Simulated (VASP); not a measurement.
Here is a VASP 6.6.1 calculation.

Contents of POSCAR:

```
PbS
1.0
    0.0000000000      2.9657500000      2.9657500000
    2.9657500000      0.0000000000      2.9657500000
    7.0862005384      7.0862005384     -1.1547005384
Pb S
2 2
Direct
    0.0000000000      0.0000000000      0.0000000000
    0.0753371751      0.0753371751      0.3869942373
    0.5376685876      0.5376685876      0.1934971187
    0.6130057627      0.6130057627      0.5804913560
```

INCAR.step1

```
PREC = Accurate
ENCUT = 440
ISMEAR = 0
SIGMA = 0.15
LREAL = False
LASPH = True
NELM = 120
NBANDS = 28
GGA = PE
ALGO = Normal
EDIFF = 1E-5
LWAVE = True
LCHARG = False
GGA_COMPAT = False
NELMDL = -8
```

Contents of INCAR.step2:

```
PREC = Accurate
ENCUT = 440
EDIFF = 1E-6
ISMEAR = 0
SIGMA = 0.15
LREAL = False
LASPH = True
NELM = 120
ALGO = Normal
ISIF = 2
LWAVE = False
LCHARG = False
METAGGA = R2SCAN
LMIXTAU = True
NBANDS = 28
ISTART = 1
GGA_COMPAT = False
```

File KPOINTS:

```
regular mesh
0
Gamma
  4 4 4
```

Potentials or basis: VASP PAW PBE potentials, release 64 (Pb_d, S).

Launch:

```console
$ cat potpaw_PBE.64/Pb_d/POTCAR potpaw_PBE.64/S/POTCAR > POTCAR
$ cp INCAR.step1 INCAR
$ mpirun -np 1 vasp_std > vasp.out
$ cp INCAR.step2 INCAR
$ mpirun -np 1 vasp_std > vasp.out
```

Question: What does it give for the largest force?

Answer: 2.654 eV/Å.

Question: What does it give for the band gap on the k mesh?

Answer: 0.17 eV (least direct gap 0.61 eV).

Forces on the atoms (eV/Å):
```
Pb   0.336  0.336 -0.336
Pb   1.532  1.532 -1.532
S   -1.155 -1.155  1.155
S   -0.714 -0.714  0.714
```

Caveat: the k points lie up to 0.44 Å⁻¹ apart; the PAW data sets were made with another functional, which shifts forces and pressure a little; spin-orbit coupling is left out, which moves the levels of the heavy elements.

The r2SCAN single point behind this (4 atoms in its input) took 3 min of wall time on one MPI rank of Intel Xeon (Emerald Rapids). The host was shared with other jobs.
